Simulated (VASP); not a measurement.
# InP (F-43m) in VASP: further runs

InP is run at these levels: PBE; tasks: single point, relaxation of cell and atoms.

All numbers are computed with VASP 6.6.1; they aren't measurements. Logs are shortened: lines on timing, memory, paths and dates and some standing lists are left out, and cuts for length are marked.

**1. The cell of the first run**

Symmetry: F-43m, No. 216, cubic system. Conventional cell: a = 5.960 Å, b = 5.960 Å, c = 5.960 Å, α = 90.00°, β = 90.00°, γ = 90.00°. Within 3.4 Å of In (site symmetry -43m) lie 4 P at 2.58 Å. Within 3.4 Å of P (site symmetry -43m) lie 4 In at 2.58 Å.

**2. Single point, PBE**

INCAR reads:

```
SYSTEM = InP
PREC = Accurate ; ENCUT = 500
EDIFF = 1E-6 ; ISMEAR = 0
SIGMA = 0.02 ; LREAL = .FALSE.
LASPH = .TRUE. ; NELM = 120
ALGO = Normal ; ISIF = 2
LWAVE = .FALSE. ; LCHARG = .FALSE.
GGA = PE ; NBANDS = 16
GGA_COMPAT = .FALSE.
```

KPOINTS reads:

```
Automatic mesh
0
G
  10 10 10
  0 0 0
```

POSCAR reads:

```
InP
1.0
    0.0000000000      2.9798940536      2.9798940536
    2.9798940536      0.0000000000      2.9798940536
    2.9798940536      2.9798940536      0.0000000000
In P
1 1
Direct
    0.0000000000      0.0000000000      0.0000000000
    0.2500000000      0.2500000000      0.2500000000
```

Potentials or basis: VASP PAW PBE potentials, release 64 (In_d, P).

The run is started by

```
$ cat potpaw_PBE.64/In_d/POTCAR potpaw_PBE.64/P/POTCAR > POTCAR
$ mpirun -np 1 vasp_std > vasp.out
```

OUTCAR:

```text
SYSTEM = InP
   PREC = Accurate
   ENCUT = 500
   EDIFF = 1E-6
   ISMEAR = 0
   LREAL = .FALSE.
   LASPH = .TRUE.
   NELM = 120
   ISIF = 2
   GGA = PE

 ion  position               nearest neighbor table
   1  0.000  0.000  0.000-   2 2.58   2 2.58   2 2.58   2 2.58
   2  0.250  0.250  0.250-   1 2.58   1 2.58   1 2.58   1 2.58

  LATTYP: Found a face centered cubic cell.
 ALAT       =     5.9597881072

  Lattice vectors:

 A1 = (   0.0000000000,   2.9798940536,   2.9798940536)
 A2 = (   2.9798940536,   0.0000000000,   2.9798940536)
 A3 = (   2.9798940536,   2.9798940536,   0.0000000000)

Analysis of symmetry for initial positions (statically):
=====================================================================
 Subroutine PRICEL returns:
 Original cell was already a primitive cell.

 Routine SETGRP: Setting up the symmetry group for a
 face centered cubic supercell.

 Subroutine GETGRP returns: Found 24 space group operations
 (whereof 24 operations were pure point group operations)
 out of a pool of 48 trial point group operations.

The static configuration has the point symmetry T_d .

Analysis of symmetry for dynamics (positions and initial velocities):
=====================================================================
 Subroutine PRICEL returns:
 Original cell was already a primitive cell.

 Routine SETGRP: Setting up the symmetry group for a
 face centered cubic supercell.

 Subroutine GETGRP returns: Found 24 space group operations
 (whereof 24 operations were pure point group operations)
 out of a pool of 48 trial point group operations.

The dynamic configuration has the point symmetry T_d .

 Subroutine INISYM returns: Found 24 space group operations
 (whereof 24 operations are pure point group operations),
 and found     1 'primitive' translations

----------------------------------------------------------------------------------------

                                     Primitive cell

  volume of cell :      52.9215

  direct lattice vectors                    reciprocal lattice vectors
     0.000000000  2.979894054  2.979894054    -0.167791200  0.167791200  0.167791200
     2.979894054  0.000000000  2.979894054     0.167791200 -0.167791200  0.167791200
     2.979894054  2.979894054  0.000000000     0.167791200  0.167791200 -0.167791200

  length of vectors
     4.214206585  4.214206585  4.214206585     0.290622884  0.290622884  0.290622884

  position of ions in fractional coordinates (direct lattice)
     0.000000000  0.000000000  0.000000000
     0.250000000  0.250000000  0.250000000

  ion indices of the primitive-cell ions
   primitive index   ion index
                 1           1
                 2           2

----------------------------------------------------------------------------------------

 KPOINTS: Automatic mesh

Automatic generation of k-mesh.
 Grid dimensions read from file:
 generate k-points for:   10   10   10

 Generating k-lattice:

  Cartesian coordinates                     Fractional coordinates (reciprocal lattice)
    -0.016779120  0.016779120  0.016779120     0.100000000  0.000000000  0.000000000
     0.016779120 -0.016779120  0.016779120     0.000000000  0.100000000  0.000000000
     0.016779120  0.016779120 -0.016779120     0.000000000  0.000000000  0.100000000

  Length of vectors
     0.029062288  0.029062288  0.029062288

  Shift w.r.t. Gamma in fractional coordinates (k-lattice)
     0.000000000  0.000000000  0.000000000

 Subroutine IBZKPT returns following result:
 ===========================================

 Found     47 irreducible k-points:

 Following reciprocal coordinates:
            Coordinates               Weight
  0.000000  0.000000  0.000000      1.000000
  0.100000  0.000000  0.000000      8.000000
  0.200000  0.000000  0.000000      8.000000
  0.300000  0.000000  0.000000      8.000000
  0.400000  0.000000  0.000000      8.000000
  0.500000  0.000000  0.000000      4.000000
[... 16 lines left out ...]
  0.300000  0.300000  0.000000      6.000000
  0.400000  0.300000  0.000000     24.000000
 [... further k-points ...]
   k-points           NKPTS =     47   k-points in BZ     NKDIM =     47   number of bands    NBANDS=     16
   number of dos      NEDOS =    301   number of ions     NIONS =      2
   total plane-waves  NPLWV =  32768
   dimension x,y,z NGX =    32 NGY =   32 NGZ =   32
   dimension x,y,z NGXF=    64 NGYF=   64 NGZF=   64
   ions per type =               1   1
   NGX,Y,Z   is equivalent  to a cutoff of  12.62, 12.62, 12.62 a.u.
   NGXF,Y,Z  is equivalent  to a cutoff of  25.25, 25.25, 25.25 a.u.
 SYSTEM =  InP
   PREC   = accura    normal or accurate (medium, high low for compatibility)
   ISTART =      0    job   : 0-new  1-cont  2-samecut
   ICHARG =      2    charge: 1-file 2-atom 10-const
   ISPIN  =      1    spin polarized calculation?
   LNONCOLLINEAR =      F non collinear calculations
   LSORBIT =      F    spin-orbit coupling
   LASPH  =      T    aspherical Exc in radial PAW
   ENCUT  =  500.0 eV  36.75 Ry    6.06 a.u.   7.68  7.68  7.68*2*pi/ulx,y,z
   NELM   =    120;   NELMIN=  2; NELMDL= -5     # of ELM steps
   EDIFF  = 0.1E-05   stopping-criterion for ELM
   LREAL  =      F    real-space projection
   EDIFFG = 0.1E-04   stopping-criterion for IOM
   NSW    =      0    number of steps for IOM
   IBRION =     -1    ionic relax: 0-MD 1-quasi-New 2-CG
   NFREE  =      0    steps in history (QN), initial steepest desc. (CG)
   ISIF   =      2    stress and relaxation
   ISYM   =      2    0-nonsym 1-usesym 2-fastsym
   POTIM  = 0.5000    time-step for ionic-motion
   TEBEG  =    0.0;   TEEND  =   0.0 temperature during run
   PSTRESS=    0.0 pullay stress
   NELECT =      18.0000    total number of electrons
   NUPDOWN=      -1.0000    fix difference up-down
   EMIN   =  10.00;   EMAX   =-10.00  energy-range for DOS
   EFERMI =   0.00;   METHOD = LEGACY
   ISMEAR =     0;   SIGMA  =   0.02  broadening in eV -4-tet -1-fermi 0-gaus
   EFERMI_NEDOS =   21; number of points for ismear=-14 and -15
   IALGO  =     38    algorithm
   IMIX   =      4    mixing-type and parameters
     AMIX     =   0.40;   BMIX     =  1.00
     AMIX_MAG =   1.60;   BMIX_MAG =  1.00
  volume/ion in A,a.u.               =      26.46       178.57
  Fermi-wavevector in a.u.,A,eV,Ry     =   1.142760  2.159502 17.767839  1.305899
  Thomas-Fermi vector in A             =   2.279457
   LORBIT       =      0    0 simple, 1 ext, 2 COOP (PROOUT), +10 PAW based schemes
   GGA     = PE    functional components
   LHFCALC =     F    Hartree Fock is set to
   AEXX    =    0.0000 exact exchange contribution
   IVDW    =     0    specifies the selected vdW correction
   LEPSILON=     F    determine dielectric tensor
   LRPA    =     F    only Hartree local field effects (RPA)
 non-spin polarized calculation
 Gauss-broadening in eV      SIGMA  =   0.02
  energy-cutoff  :      500.00
  volume of cell :       52.92
 maximum number of plane-waves:      1363
   NGX = 15   NGY = 15   NGZ = 15

 number of electron      18.0000005 magnetization

 Free energy of the ion-electron system (eV)
  ---------------------------------------------------
  ext. energy  EPLUGINS =         0.00000000
  ---------------------------------------------------
  free energy    TOTEN  =        -8.40804626 eV

  energy without entropy =       -8.40804626  energy(sigma->0) =       -8.40804626

 E-fermi :   4.8029     XC(G=0):  -9.0630

 val. band max:        4.6544100819   @ k =   0.0000   0.0000   0.0000
 cond. band min:       5.0929229933   @ k =   0.0000   0.0000   0.0000
 fundamental gap:      0.4385129114
 Fermi energy:         4.8029125266

 k-point     1 :       0.0000    0.0000    0.0000
  band No.  band energies     occupation
      1      -9.4397      2.00000
      2      -9.4397      2.00000
      3      -9.4397      2.00000
      4      -9.3112      2.00000
      5      -9.3112      2.00000
      6      -6.5312      2.00000
[... 8 lines left out ...]
     15      14.0234      0.00000
     16      14.0234      0.00000

 k-point     2 :       0.1000    0.0000    0.0000
  band No.  band energies     occupation
      1      -9.4496      2.00000
      2      -9.4356      2.00000
      3      -9.4356      2.00000
      4      -9.3112      2.00000
      5      -9.3112      2.00000
      6      -6.4254      2.00000
[... 8 lines left out ...]
     15      13.5603      0.00000
     16      13.5603      0.00000

 k-point     3 :       0.2000    0.0000    0.0000
  band No.  band energies     occupation
      1      -9.4748      2.00000
      2      -9.4256      2.00000
      3      -9.4256      2.00000
      4      -9.3102      2.00000
      5      -9.3102      2.00000
      6      -6.1215      2.00000
[... 8 lines left out ...]
     15      13.1581      0.00000
     16      13.9034      0.00000

 k-point     4 :       0.3000    0.0000    0.0000
  band No.  band energies     occupation
      1      -9.5047      2.00000
      2      -9.4152      2.00000
      3      -9.4152      2.00000
      4      -9.3069      2.00000
      5      -9.3069      2.00000
      6      -5.6694      2.00000
[... 8 lines left out ...]
     15      13.4271      0.00000
     16      13.5025      0.00000

 k-point     5 :       0.4000    0.0000    0.0000
  band No.  band energies     occupation
      1      -9.5280      2.00000
      2      -9.4088      2.00000
      3      -9.4088      2.00000
      4      -9.3021      2.00000
      5      -9.3021      2.00000
      6      -5.1951      2.00000
[... 8 lines left out ...]
     15      14.3490      0.00000
     16      14.3490      0.00000

 k-point     6 :       0.5000    0.0000    0.0000
  band No.  band energies     occupation
      1      -9.5368      2.00000
      2      -9.4069      2.00000
      3      -9.4069      2.00000
      4      -9.2998      2.00000
      5      -9.2998      2.00000
      6      -4.9673      2.00000
[... 8 lines left out ...]
     15      15.1746      0.00000
     16      15.1746      0.00000

 k-point     7 :       0.1000    0.1000    0.0000
  band No.  band energies     occupation
      1      -9.4574      2.00000
      2      -9.4316      2.00000
      3      -9.4316      2.00000
      4      -9.3143      2.00000
      5      -9.3084      2.00000
      6      -6.3903      2.00000
[... 8 lines left out ...]
     15      13.7849      0.00000
     16      14.1161      0.00000

 k-point     8 :       0.2000    0.1000    0.0000
  band No.  band energies     occupation
      1      -9.4784      2.00000
      2      -9.4232      2.00000
      3      -9.4214      2.00000
      4      -9.3169      2.00000
      5      -9.3055      2.00000
      6      -6.1524      2.00000
[... 8 lines left out ...]
     15      13.9242      0.00000
     16      14.5655      0.00000

 k-point     9 :       0.3000    0.1000    0.0000
  band No.  band energies     occupation
      1      -9.5043      2.00000
      2      -9.4144      2.00000
      3      -9.4104      2.00000
      4      -9.3164      2.00000
      5      -9.3021      2.00000
      6      -5.7468      2.00000
[... 8 lines left out ...]
     15      14.0152      0.00000
     16      14.3578      0.00000
[... 172 lines left out ...]
 k-point    19 :       0.5000    0.2000    0.0000
  band No.  band energies     occupation
      1      -9.5489      2.00000
      2      -9.3956      2.00000
      3      -9.3861      2.00000
      4      -9.3193      2.00000
      5      -9.2957      2.00000
      6      -4.8083      2.00000
[... 8 lines left out ...]
     15      15.2531      0.00000
     16      15.8771      0.00000

 k-point    20 :      -0.4000    0.2000    0.0000
  band No.  band energies     occupation
      1      -9.5461      2.00000
      2      -9.3981      2.00000
      3      -9.3884      2.00000
      4      -9.3114      2.00000
      5      -9.3024      2.00000
      6      -4.7441      2.00000
[... 8 lines left out ...]
     15      14.0376      0.00000
     16      15.6770      0.00000

 k-point    21 :      -0.3000    0.2000    0.0000
  band No.  band energies     occupation
      1      -9.5333      2.00000
      2      -9.4016      2.00000
      3      -9.3961      2.00000
      4      -9.3106      2.00000
      5      -9.3059      2.00000
      6      -5.0638      2.00000
[... 8 lines left out ...]
     15      14.7193      0.00000
     16      15.9530      0.00000

 k-point    22 :      -0.2000    0.2000    0.0000
  band No.  band energies     occupation
      1      -9.5138      2.00000
      2      -9.4085      2.00000
      3      -9.4069      2.00000
      4      -9.3149      2.00000
      5      -9.3039      2.00000
      6      -5.5153      2.00000
[... 8 lines left out ...]
     15      14.7260      0.00000
     16      15.7341      0.00000

 k-point    23 :       0.3000    0.3000    0.0000
  band No.  band energies     occupation
      1      -9.5474      2.00000
      2      -9.3832      2.00000
      3      -9.3832      2.00000
      4      -9.3366      2.00000
      5      -9.2919      2.00000
      6      -5.3783      2.00000
[... 8 lines left out ...]
     15      14.7813      0.00000
     16      17.2403      0.00000

 k-point    24 :       0.4000    0.3000    0.0000
  band No.  band energies     occupation
      1      -9.5640      2.00000
      2      -9.3754      2.00000
      3      -9.3727      2.00000
      4      -9.3395      2.00000
      5      -9.2889      2.00000
      6      -4.9983      2.00000
[... 8 lines left out ...]
     15      15.1843      0.00000
     16      17.0900      0.00000

 [... further k-points ...]

------------------------ aborting loop because EDIFF is reached ----------------------------------------

  FORCE on cell =-STRESS in cart. coord.  units (eV):
  Direction    XX          YY          ZZ          XY          YZ          ZX
  --------------------------------------------------------------------------------------
  -------------------------------------------------------------------------------------
  Total       -0.0190152     -0.0190152     -0.0190152      0.0000000      0.0000000      0.0000000
  in kB       -0.5756762     -0.5756762     -0.5756762      0.0000000      0.0000000      0.0000000
  external PRESSURE =      -0.5756762 kB  Pullay stress =       0.0000000 kB

 VOLUME and BASIS-vectors are now :
 -----------------------------------------------------------------------------
  energy-cutoff  :      500.00
  volume of cell :       52.92
      direct lattice vectors                 reciprocal lattice vectors
     0.000000000  2.979894054  2.979894054    -0.167791200  0.167791200  0.167791200
     2.979894054  0.000000000  2.979894054     0.167791200 -0.167791200  0.167791200
     2.979894054  2.979894054  0.000000000     0.167791200  0.167791200 -0.167791200

 POSITION                                       TOTAL-FORCE (eV/Angst)
 -----------------------------------------------------------------------------------
      0.00000      0.00000      0.00000         0.000000      0.000000      0.000000
      1.48995      1.48995      1.48995        -0.000000     -0.000000     -0.000000
 -----------------------------------------------------------------------------------
    total drift:                               -0.000000     -0.000000     -0.000000

  FREE ENERGIE OF THE ION-ELECTRON SYSTEM (eV)
  ---------------------------------------------------
  free  energy   TOTEN  =        -8.4080462643 eV

  energy  without entropy=       -8.4080462643  energy(sigma->0) =       -8.40804626
```

Run time: 17 s. Hardware: 1 thread of Intel Xeon 8481C, shared host; peak memory 0.19 GiB.

Results:

```
Free energy            : -8.4080 eV
Pressure               : -0.1 GPa
Band gap on the k mesh : 0.44 eV
```

Caveat: semilocal functionals underestimate gaps, and a narrow one can read as zero; spin-orbit coupling is left out, which moves the levels of the heavy elements.

**3. Relaxation of cell and atoms, PBE**

This run uses another cell than the first one, of 25.72 Å³/atom.

INCAR reads:

```
ALGO = Normal
EDIFF = 1E-7
EDIFFG = -0.002
ENCUT = 500
GGA = PE
GGA_COMPAT = False
IBRION = 2
ISIF = 3
ISMEAR = 0
LASPH = True
LCHARG = False
LREAL = False
LWAVE = False
NELM = 120
NELMIN = 4
NSW = 100
PREC = Accurate
SIGMA = 0.02
```

KPOINTS reads:

```
k-points
0
Gamma
  10 10 10
```

POSCAR reads:

```
InP
1.0
    0.0000000000      2.9519763900      2.9519763900
    2.9519763900      0.0000000000      2.9519763900
    2.9519763900      2.9519763900      0.0000000000
In P
1 1
Direct
    0.0000000000      0.0000000000      0.0000000000
    0.2500000000      0.2500000000      0.2500000000
```

Potentials or basis: VASP PAW PBE potentials, release 64 (In_d, P).

The run is started by

```
$ cat potpaw_PBE.64/In_d/POTCAR potpaw_PBE.64/P/POTCAR > POTCAR
$ mpirun -np 1 vasp_std > vasp.out
```

Run time: 67 s. Hardware: 1 thread of Intel Xeon 8481C, shared host; peak memory 0.19 GiB.

The run converged. Its results:

```yaml
Free_energy: -8.4077 eV
Relaxed_volume: 26.44 Å³/atom
Relaxed_cell: a = 4.213 Å, b = 4.213 Å, c = 4.213 Å, α = 60.00°, β = 60.00°, γ = 60.00°
Space_group_after_relaxing_to_0.1_Å: F-43m (No. 216)
Energy_gained_by_relaxing: 3.8 meV/atom
Ionic_steps: 3
Pressure_after_relaxing: 0.0 GPa
Band_gap_on_the_k_mesh: 0.44 eV
```

Step by step:
| step | energy change (eV) | largest force (eV/Å) | pressure (GPa) | volume (Å³) |
| --- | --- | --- | --- | --- |
| 1 | 0.0000 | 0.0000 | 1.73 | 51.45 |
| 2 | -0.0060 | 0.0000 | -0.72 | 53.55 |
| 3 | -0.0075 | 0.0000 | 0.00 | 52.88 |

Final structure:
```
In P
1.0
     0.00000    2.97902    2.97902
     2.97902    0.00000    2.97902
     2.97902    2.97902    0.00000
In P
1 1
Cartesian
  0.0000 0.0000 0.0000
  1.4895 1.4895 1.4895
```

Levels at points of the mesh, in eV from the valence-band top:
| k point | band 5 | band 6 | band 7 | band 8 | band 9 | band 10 | band 11 | band 12 | band 13 |
| --- | --- | --- | --- | --- | --- | --- | --- | --- | --- |
| (0.00, 0.00, 0.00) | -13.97 | -11.19 | 0.00 | 0.00 | 0.00 | 0.44 | 4.09 | 4.09 | 4.09 |
| (0.50, 0.00, 0.00) | -13.96 | -9.62 | -5.48 | -0.90 | -0.90 | 1.38 | 4.80 | 4.80 | 6.99 |
| (0.50, 0.50, 0.00) | -13.94 | -9.03 | -5.54 | -2.16 | -2.16 | 1.85 | 2.26 | 8.91 | 9.27 |

Caveat: semilocal functionals underestimate gaps, and a narrow one can read as zero; spin-orbit coupling is left out, which moves the levels of the heavy elements.

**4. Single point, PBE**

INCAR reads:

```
PREC = Accurate
ENCUT = 500
EDIFF = 1E-6
ISMEAR = 0
SIGMA = 0.02
LREAL = False
LASPH = True
NELM = 120
ALGO = Normal
ISIF = 2
LWAVE = False
LCHARG = False
GGA = PE
NBANDS = 16
GGA_COMPAT = False
```

KPOINTS reads:

```
regular mesh
0
Gamma
  10 10 10
```

POSCAR reads:

```
InP
1.0
    0.0000000000      2.9798940536      2.9798940536
    2.9798940536      0.0000000000      2.9798940536
    2.9798940536      2.9798940536      0.0000000000
In P
1 1
Direct
    0.0000000000      0.0000000000      0.0000000000
    0.2500000000      0.2500000000      0.2500000000
```

The run is started by

```
$ cat potpaw_PBE.64/In_d/POTCAR potpaw_PBE.64/P/POTCAR > POTCAR
$ mpirun -np 1 vasp_std > vasp.out
```

Wall time 16 s (1 thread of Intel Xeon 8481C, shared host); peak memory 0.19 GiB.

Results (log left out):

```yaml
Free_energy: -8.4080 eV
Pressure: -0.1 GPa
Band_gap_on_the_k_mesh: 0.44 eV
```

Levels at points of the mesh, in eV from the valence-band top:
| k point | band 7 | band 8 | band 9 | band 10 | band 11 | band 12 |
| --- | --- | --- | --- | --- | --- | --- |
| (0.00, 0.00, 0.00) | 0.00 | 0.00 | 0.00 | 0.44 | 4.09 | 4.09 |
| (0.50, 0.00, 0.00) | -5.47 | -0.90 | -0.90 | 1.38 | 4.80 | 4.80 |
| (0.50, 0.50, 0.00) | -5.54 | -2.16 | -2.16 | 1.85 | 2.26 | 8.91 |

Caveat: semilocal functionals underestimate gaps, and a narrow one can read as zero; spin-orbit coupling is left out, which moves the levels of the heavy elements.
